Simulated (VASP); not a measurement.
FrI:

```
Fr I
1.0
     0.00000    4.00007    4.00007
     4.00007    0.00000    4.00007
     4.00007    4.00007    0.00000
Fr I
1 1
Direct
  0.50000 0.50000 0.50000
  0.00000 0.00000 0.00000
```

Base run:

```yaml
Program: VASP 6.6.1
Functional: r2SCAN
Potentials_or_basis: VASP PAW PBE potentials, release 64 (Fr_sv, I)
Cutoff: 550 eV
k_mesh: 6 × 6 × 6
Occupations: gaussian, width 0.05 eV
Spin: no spin polarisation
```

Its results: band gap on the k mesh 4.06 eV; pressure -0.2 GPa.

**Question.** The run is repeated on the same cell with these changes: functional from r2SCAN to PBE; cutoff from 550 eV to 500 eV; k mesh from 6 × 6 × 6 to 4 × 4 × 4. What comes out?

**Answer.** Band gap on the k mesh 3.52 eV; pressure 0.0 GPa.

Several settings changed at once.

Caveats: spin-orbit coupling is left out, which moves the levels of the heavy elements; the PAW data sets were made with another functional, which shifts forces and pressure a little (at least some runs).

Wall-clock times with 2 atoms in the input: PBE single point, 28 s; r2SCAN single point, 2.4 min. They ran on one MPI rank of Intel Xeon 8259CL. Launch command: `mpirun -np 1 vasp_std > vasp.out`. This isn't a like-for-like benchmark. The hosts were shared with other jobs.
